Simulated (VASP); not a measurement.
Crystal: I.

```
I
1.0
     0.00000    3.49500    3.49500
     3.49500    0.00000    3.49500
     3.49500    3.49500    0.00000
I
2
Cartesian
  0.0000 0.0000 0.0000
  1.7475 1.7475 1.7475
```

* Program: VASP 6.6.1
* Task: relaxation of cell and atoms
* Functional: PBE
* Potentials or basis: VASP PAW PBE potentials, release 64 (I)
* Cutoff: 600 eV
* k mesh: 11 × 11 × 11
* Occupations: fermi-dirac, width 0.02 eV
* Spin: no spin polarisation

At the start: pressure 8.8 GPa; volume 42.69 Å³/atom.

Q: Where does the relaxation end?

A: Over 19 steps the energy falls by 347.8 meV/atom and the volume is 60.09 Å³/atom (+40.7 %); space group Fd-3m (No. 227, to 0.1 Å) before and after.

Step by step:
| step | energy change (eV) | largest force (eV/Å) | pressure (GPa) | volume (Å³) |
| --- | --- | --- | --- | --- |
| 1 | 0.0000 | 0.0000 | 8.84 | 85.38 |
| 2 | -0.6940 | 0.0000 | 0.23 | 117.94 |
| 3 | -0.6953 | 0.0000 | -0.09 | 121.27 |
| 4 | -0.6956 | 0.0000 | -0.03 | 120.29 |
| 5 | -0.6955 | 0.0000 | 0.08 | 119.52 |
| 6 | -0.6955 | 0.0000 | 0.08 | 119.52 |
| 7 | -0.6955 | 0.0000 | 0.08 | 119.54 |
| 8 | -0.6955 | 0.0000 | 0.07 | 119.54 |
| 9 | -0.6955 | 0.0000 | 0.07 | 119.54 |
| 10 | -0.6955 | 0.0000 | 0.07 | 119.54 |
| 11 | -0.6955 | 0.0000 | 0.07 | 119.54 |
| 12 | -0.6955 | 0.0000 | 0.07 | 119.54 |
| 13 | -0.6955 | 0.0000 | 0.07 | 119.55 |
| 14 | -0.6955 | 0.0000 | 0.08 | 119.56 |
| 15 | -0.6955 | 0.0000 | 0.07 | 119.58 |
| 16 | -0.6955 | 0.0000 | 0.06 | 119.62 |
| 17 | -0.6955 | 0.0000 | 0.06 | 119.70 |
| 18 | -0.6956 | 0.0000 | 0.04 | 119.86 |
| 19 | -0.6956 | 0.0000 | 0.02 | 120.18 |

Final structure:
```xyz
2
Lattice="0.0000 3.9168 3.9168 3.9168 0.0000 3.9168 3.9168 3.9168 0.0000" Properties=species:S:1:pos:R:3 pbc="T T T"
I     0.0000    0.0000    0.0000
I     1.9584    1.9584    1.9584
```

Caveat: the volume moved by over 15 % at a fixed basis, so the end points are rough.

Run time: the PBE cell relaxation behind this (2 atoms in its input) needed 2.4 min (wall time) on one MPI rank of Intel Xeon 6975P-C (Granite Rapids). Launch command: `mpirun -np 1 vasp_std > vasp.out`. The host was shared with other jobs, which can slow a run.
